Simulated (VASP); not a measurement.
# ZnSn2N (R3m) in VASP: single point with PBE

Aim: the single point of ZnSn2N with PBE.

Everything below comes from runs of VASP 6.6.1. Logs are shortened: lines on timing, memory, paths and dates and some standing lists are left out, and cuts for length are marked.

## 1. The cell of the first run

The structure is trigonal, space group R3m (No. 160). The conventional cell has a = 3.436 Å, b = 3.436 Å, c = 24.355 Å, α = 90.00°, β = 90.00°, γ = 120.00°. Zn (site symmetry 3m) has 4 Sn at 2.73 to 2.91 Å and 6 Zn at 3.44 Å within 3.6 Å. Sn (site symmetry 3m) has 1 N at 2.32 Å and 3 Zn at 2.91 Å within 3.1 Å. Sn (site symmetry 3m) has 3 N at 2.20 Å and 1 Zn at 2.73 Å within 2.9 Å. Within 2.9 Å of N (site symmetry 3m) lie 4 Sn at 2.20 to 2.32 Å.

The cell was generated, and may not be a known phase.

## 2. Single point, PBE

Input file INCAR:

```
ALGO = Normal
EDIFF = 1E-6
ENCUT = 600
GGA = PE
GGA_COMPAT = F
ISIF = 2
ISMEAR = 0
LASPH = T
LCHARG = T
LELF = T
LREAL = F
LVHAR = T
LWAVE = F
NBANDS = 30
NELM = 120
PREC = Accurate
SIGMA = 0.2
```

Input file KPOINTS:

```
k-points
0
Gamma
  5 5 5
```

Input file POSCAR:

```
ZnSn2N
1.0
    1.7177862481      0.9917643528      8.1183968308
   -1.7177862481      0.9917643528      8.1183968308
    0.0000000000     -1.9835287055      8.1183968308
Zn Sn N
1 2 1
Direct
    0.5186575491      0.5186575491      0.5186575491
    0.0979633322      0.0979633322      0.0979633322
    0.6306233122      0.6306233122      0.6306233122
    1.0027558165      1.0027558165      1.0027558165
```

Potentials or basis: VASP PAW PBE potentials, release 64 (Zn, Sn_d, N).

Command:

```
$ cat potpaw_PBE.64/Zn/POTCAR potpaw_PBE.64/Sn_d/POTCAR potpaw_PBE.64/N/POTCAR > POTCAR
$ mpirun -np 1 vasp_std > vasp.out
```

OUTCAR:

```text
EDIFF = 1E-6
   ENCUT = 600
   GGA = PE
   ISIF = 2
   ISMEAR = 0
   LASPH = T
   LREAL = F
   NELM = 120
   PREC = Accurate

 ion  position               nearest neighbor table
   1  0.519  0.519  0.519-   3 2.73   2 2.91   2 2.91   2 2.91
   2  0.098  0.098  0.098-   4 2.32   1 2.91   1 2.91   1 2.91
   3  0.631  0.631  0.631-   4 2.20   4 2.20   4 2.20   1 2.73
   4  0.003  0.003  0.003-   3 2.20   3 2.20   3 2.20   2 2.32

  LATTYP: Found a trigonal (rhomboedric) cell.
 ALAT       =     8.3571976899
 COS(alpha) =     0.9155019109

  Lattice vectors:

 A1 = (   1.7177862481,   0.9917643528,   8.1183968308)
 A2 = (  -1.7177862481,   0.9917643528,   8.1183968308)
 A3 = (   0.0000000000,  -1.9835287055,   8.1183968308)

Analysis of symmetry for initial positions (statically):
=====================================================================
 Subroutine PRICEL returns:
 Original cell was already a primitive cell.

 Routine SETGRP: Setting up the symmetry group for a
 trigonal (rhombohedral) supercell.

 Subroutine GETGRP returns: Found  6 space group operations
 (whereof  6 operations were pure point group operations)
 out of a pool of 12 trial point group operations.

The static configuration has the point symmetry C_3v.

Analysis of symmetry for dynamics (positions and initial velocities):
=====================================================================
 Subroutine PRICEL returns:
 Original cell was already a primitive cell.

 Routine SETGRP: Setting up the symmetry group for a
 trigonal (rhombohedral) supercell.

 Subroutine GETGRP returns: Found  6 space group operations
 (whereof  6 operations were pure point group operations)
 out of a pool of 12 trial point group operations.

The dynamic configuration has the point symmetry C_3v.

 Subroutine INISYM returns: Found  6 space group operations
 (whereof  6 operations are pure point group operations),
 and found     1 'primitive' translations

----------------------------------------------------------------------------------------

                                     Primitive cell

  volume of cell :      82.9849

  direct lattice vectors                    reciprocal lattice vectors
     1.717786248  0.991764353  8.118396831     0.291072303  0.168050673  0.041059010
    -1.717786248  0.991764353  8.118396831    -0.291072303  0.168050673  0.041059010
     0.000000000 -1.983528705  8.118396831     0.000000000 -0.336101345  0.041059010

  length of vectors
     8.357197690  8.357197690  8.357197690     0.338599995  0.338599995  0.338599995

  position of ions in fractional coordinates (direct lattice)
     0.518657549  0.518657549  0.518657549
     0.097963332  0.097963332  0.097963332
     0.630623312  0.630623312  0.630623312
     0.002755816  0.002755816  0.002755816

  ion indices of the primitive-cell ions
   primitive index   ion index
                 1           1
                 2           2
                 3           3
                 4           4

----------------------------------------------------------------------------------------

 KPOINTS: k-points

Automatic generation of k-mesh.
 Grid dimensions read from file:
 generate k-points for:    5    5    5

 Generating k-lattice:

  Cartesian coordinates                     Fractional coordinates (reciprocal lattice)
     0.058214461  0.033610135  0.008211802     0.200000000 -0.000000000  0.000000000
    -0.058214461  0.033610135  0.008211802    -0.000000000  0.200000000  0.000000000
     0.000000000 -0.067220269  0.008211802     0.000000000  0.000000000  0.200000000

  Length of vectors
     0.067719999  0.067719999  0.067719999

  Shift w.r.t. Gamma in fractional coordinates (k-lattice)
     0.000000000  0.000000000  0.000000000

 Subroutine IBZKPT returns following result:
 ===========================================

 Found     19 irreducible k-points:

 Following reciprocal coordinates:
            Coordinates               Weight
  0.000000  0.000000  0.000000      1.000000
  0.200000 -0.000000  0.000000      6.000000
  0.400000 -0.000000 -0.000000      6.000000
  0.200000  0.200000  0.000000      6.000000
  0.400000  0.200000 -0.000000     12.000000
 -0.400000  0.200000  0.000000     12.000000
[... 11 lines left out ...]
  0.400000  0.400000  0.400000      2.000000
 -0.400000  0.400000  0.400000      6.000000
   k-points           NKPTS =     19   k-points in BZ     NKDIM =     19   number of bands    NBANDS=     30
   number of dos      NEDOS =    301   number of ions     NIONS =      4
   total plane-waves  NPLWV = 343000
   dimension x,y,z NGX =    70 NGY =   70 NGZ =   70
   dimension x,y,z NGXF=   140 NGYF=  140 NGZF=  140
   ions per type =               1   2   1
   NGX,Y,Z   is equivalent  to a cutoff of  13.92, 13.92, 13.92 a.u.
   NGXF,Y,Z  is equivalent  to a cutoff of  27.85, 27.85, 27.85 a.u.
 SYSTEM =  unknown system
   PREC   = accura    normal or accurate (medium, high low for compatibility)
   ISTART =      0    job   : 0-new  1-cont  2-samecut
   ICHARG =      2    charge: 1-file 2-atom 10-const
   ISPIN  =      1    spin polarized calculation?
   LNONCOLLINEAR =      F non collinear calculations
   LSORBIT =      F    spin-orbit coupling
   LASPH  =      T    aspherical Exc in radial PAW
   ENCUT  =  600.0 eV  44.10 Ry    6.64 a.u.  16.69 16.69 16.69*2*pi/ulx,y,z
   NELM   =    120;   NELMIN=  2; NELMDL= -5     # of ELM steps
   EDIFF  = 0.1E-05   stopping-criterion for ELM
   LREAL  =      F    real-space projection
   EDIFFG = 0.1E-04   stopping-criterion for IOM
   NSW    =      0    number of steps for IOM
   IBRION =     -1    ionic relax: 0-MD 1-quasi-New 2-CG
   NFREE  =      0    steps in history (QN), initial steepest desc. (CG)
   ISIF   =      2    stress and relaxation
   ISYM   =      2    0-nonsym 1-usesym 2-fastsym
   POTIM  = 0.5000    time-step for ionic-motion
   TEBEG  =    0.0;   TEEND  =   0.0 temperature during run
   PSTRESS=    0.0 pullay stress
   NELECT =      45.0000    total number of electrons
   NUPDOWN=      -1.0000    fix difference up-down
   EMIN   =  10.00;   EMAX   =-10.00  energy-range for DOS
   EFERMI =   0.00;   METHOD = LEGACY
   ISMEAR =     0;   SIGMA  =   0.20  broadening in eV -4-tet -1-fermi 0-gaus
   EFERMI_NEDOS =   21; number of points for ismear=-14 and -15
   IALGO  =     38    algorithm
   IMIX   =      4    mixing-type and parameters
     AMIX     =   0.40;   BMIX     =  1.00
     AMIX_MAG =   1.60;   BMIX_MAG =  1.00
  volume/ion in A,a.u.               =      20.75       140.00
  Fermi-wavevector in a.u.,A,eV,Ry     =   1.334994  2.522773 24.248422  1.782209
  Thomas-Fermi vector in A             =   2.463732
   LORBIT       =      0    0 simple, 1 ext, 2 COOP (PROOUT), +10 PAW based schemes
   GGA     = PE    functional components
   LHFCALC =     F    Hartree Fock is set to
   AEXX    =    0.0000 exact exchange contribution
   IVDW    =     0    specifies the selected vdW correction
   LEPSILON=     F    determine dielectric tensor
   LRPA    =     F    only Hartree local field effects (RPA)
 non-spin polarized calculation
 Gauss-broadening in eV      SIGMA  =   0.20
  energy-cutoff  :      600.00
  volume of cell :       82.98
 maximum number of plane-waves:      2784
 NGX is ok and might be reduce to    70
   NGX = 33   NGY = 33   NGZ = 33

 number of electron      45.0000000 magnetization

 Free energy of the ion-electron system (eV)
  ---------------------------------------------------
  ext. energy  EPLUGINS =         0.00000000
  ---------------------------------------------------
  free energy    TOTEN  =       -15.92276987 eV

  energy without entropy =      -15.88233510  energy(sigma->0) =      -15.90255248

 E-fermi :   6.1369     XC(G=0): -10.2284

 val. band max:        6.0503364345   @ k =  -0.4000   0.2000   0.2000
 cond. band min:       6.1573996249   @ k =  -0.4000   0.4000   0.0000
 fundamental gap:      0.1070631905
 Fermi energy:         6.1369089877

 k-point     1 :       0.0000    0.0000    0.0000
  band No.  band energies     occupation
      1     -15.7739      2.00000
      2     -15.7739      2.00000
      3     -15.7657      2.00000
      4     -15.6413      2.00000
      5     -15.6413      2.00000
      6     -15.2801      2.00000
[... 22 lines left out ...]
     29      15.1275      0.00000
     30      15.1275      0.00000

 k-point     2 :       0.2000   -0.0000    0.0000
  band No.  band energies     occupation
      1     -15.8310      2.00000
      2     -15.7295      2.00000
      3     -15.7162      2.00000
      4     -15.6677      2.00000
      5     -15.6442      2.00000
      6     -15.2855      2.00000
[... 22 lines left out ...]
     29      12.6151      0.00000
     30      14.2749      0.00000

 k-point     3 :       0.4000   -0.0000   -0.0000
  band No.  band energies     occupation
      1     -15.9078      2.00000
      2     -15.7179      2.00000
      3     -15.6835      2.00000
      4     -15.6417      2.00000
      5     -15.6215      2.00000
      6     -15.3073      2.00000
[... 22 lines left out ...]
     29      12.2802      0.00000
     30      12.6808      0.00000

 k-point     4 :       0.2000    0.2000    0.0000
  band No.  band energies     occupation
      1     -15.8310      2.00000
      2     -15.7295      2.00000
      3     -15.7163      2.00000
      4     -15.6677      2.00000
      5     -15.6442      2.00000
      6     -15.2855      2.00000
[... 22 lines left out ...]
     29      12.6796      0.00000
     30      14.1156      0.00000

 k-point     5 :       0.4000    0.2000   -0.0000
  band No.  band energies     occupation
      1     -15.8684      2.00000
      2     -15.7157      2.00000
      3     -15.6932      2.00000
      4     -15.6714      2.00000
      5     -15.6288      2.00000
      6     -15.2683      2.00000
[... 22 lines left out ...]
     29      11.9574      0.00000
     30      12.7976      0.00000
[... 361 lines left out ...]
     29      11.5936      0.00000
     30      12.8192      0.00000

 k-point    17 :      -0.4000   -0.4000    0.2000
  band No.  band energies     occupation
      1     -15.9079      2.00000
      2     -15.7179      2.00000
      3     -15.6835      2.00000
      4     -15.6418      2.00000
      5     -15.6215      2.00000
      6     -15.3072      2.00000
[... 22 lines left out ...]
     29      11.8201      0.00000
     30      12.9937      0.00000

 k-point    18 :       0.4000    0.4000    0.4000
  band No.  band energies     occupation
      1     -15.7739      2.00000
      2     -15.7739      2.00000
      3     -15.7658      2.00000
      4     -15.6413      2.00000
      5     -15.6413      2.00000
      6     -15.2800      2.00000
[... 22 lines left out ...]
     29      14.9097      0.00000
     30      15.3162      0.00000

 k-point    19 :      -0.4000    0.4000    0.4000
  band No.  band energies     occupation
      1     -15.8311      2.00000
      2     -15.7295      2.00000
      3     -15.7163      2.00000
      4     -15.6677      2.00000
      5     -15.6442      2.00000
      6     -15.2854      2.00000
[... 22 lines left out ...]
     29      12.4542      0.00000
     30      13.8276      0.00000

------------------------ aborting loop because EDIFF is reached ----------------------------------------

  FORCE on cell =-STRESS in cart. coord.  units (eV):
  Direction    XX          YY          ZZ          XY          YZ          ZX
  --------------------------------------------------------------------------------------
  -------------------------------------------------------------------------------------
  Total        0.1156818      0.1156818      0.2968641      0.0000000      0.0000000      0.0000000
  in kB        2.2334515      2.2334515      5.7315117      0.0000000      0.0000000      0.0000000
  external PRESSURE =       3.3994715 kB  Pullay stress =       0.0000000 kB

 VOLUME and BASIS-vectors are now :
 -----------------------------------------------------------------------------
  energy-cutoff  :      600.00
  volume of cell :       82.98
      direct lattice vectors                 reciprocal lattice vectors
     1.717786248  0.991764353  8.118396831     0.291072303  0.168050673  0.041059010
    -1.717786248  0.991764353  8.118396831    -0.291072303  0.168050673  0.041059010
     0.000000000 -1.983528705  8.118396831     0.000000000 -0.336101345  0.041059010

 POSITION                                       TOTAL-FORCE (eV/Angst)
 -----------------------------------------------------------------------------------
      0.00000      0.00000     12.63200         0.000000      0.000000      0.030892
      0.00000      0.00000      2.38592         0.000000     -0.000000     -0.050148
      0.00000      0.00000     15.35895         0.000000     -0.000000     -0.057958
      0.00000      0.00000      0.06712         0.000000      0.000000      0.077215
 -----------------------------------------------------------------------------------
    total drift:                               -0.000000     -0.000000      0.000570

  FREE ENERGIE OF THE ION-ELECTRON SYSTEM (eV)
  ---------------------------------------------------
  free  energy   TOTEN  =       -15.9227698652 eV

  energy  without entropy=      -15.8823350961  energy(sigma->0) =      -15.90255248
```

It took 9.4 min on 1 thread of Intel Xeon 8481C, shared host; peak memory 0.69 GiB.

Results:

```yaml
Free_energy: -15.9228 eV
Pressure: 0.3 GPa
Largest_force: 0.077 eV/Å
Band_gap_on_the_k_mesh: zero (an odd number of electrons rules out a gap without spin polarisation)
```

Forces in eV/Å, atoms in the order of the input:
```
Zn   0.000  0.000  0.031
Sn   0.000  0.000 -0.050
Sn   0.000  0.000 -0.058
N    0.000  0.000  0.077
```

Levels at points of the mesh, in eV from the Fermi level:
```
           k point  band 18  band 19  band 20  band 21  band 22  band 23  band 24  band 25  band 26  band 27
(0.00, 0.00, 0.00)    -7.12    -3.28    -2.68    -2.54    -2.54     1.54     3.93     6.21     6.21     6.29
```

Caveat: the k points lie up to 0.43 Å⁻¹ apart, too coarse for converged energies and pressures of a metal; spin-orbit coupling is left out, which moves the levels of the heavy elements.

The gap in the log of VASP goes by the Fermi energy; the results here count the filled bands.